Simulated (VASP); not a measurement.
Here is a VASP 6.6.1 calculation.

File INCAR:

```
PREC = Accurate
ENCUT = 500
EDIFF = 1E-6
ISMEAR = 0
SIGMA = 0.15
LREAL = False
LASPH = True
NELM = 120
ALGO = Normal
ISIF = 2
LWAVE = False
LCHARG = False
GGA = PE
NBANDS = 42
GGA_COMPAT = False
```

The input KPOINTS:

```
Automatic mesh
0
Gamma
  4 4 1
```

File POSCAR:

```
Sc2SiS
1.0
    3.7662962476      0.0000000000      0.0000000000
   -1.8831481238      3.2617082286      0.0000000000
    0.0000000000      0.0000000000     12.8327348289
Sc Si S
4 2 2
Direct
    0.6666666667      0.3333333333      0.6205560017
    0.3333333333      0.6666666667      0.3794439983
    0.3333333333      0.6666666667      0.1205560017
    0.6666666667      0.3333333333      0.8794439983
    0.0000000000      0.0000000000      0.5000000000
    0.0000000000      0.0000000000      0.0000000000
    0.6666666667      0.3333333333      0.2500000000
    0.3333333333      0.6666666667      0.7500000000
```

Potentials or basis: VASP PAW PBE potentials, release 64 (Sc_sv, Si, S).

Run with:

```sh
$ cat potpaw_PBE.64/Sc_sv/POTCAR potpaw_PBE.64/Si/POTCAR potpaw_PBE.64/S/POTCAR > POTCAR
$ mpirun -np 1 vasp_std > vasp.out
```

(1) Predict the largest force.

(2) Predict the pressure.

## Answers

(1) 0.036 eV/Å.

(2) -0.2 GPa.

Caveat: the k points lie up to 0.49 Å⁻¹ apart, too coarse for converged energies and pressures of a metal.

The PBE single point behind this (8 atoms in its input) needed 47 s of wall time on one MPI rank of Intel Xeon 8481C. The host was shared with other jobs, which can slow a run.
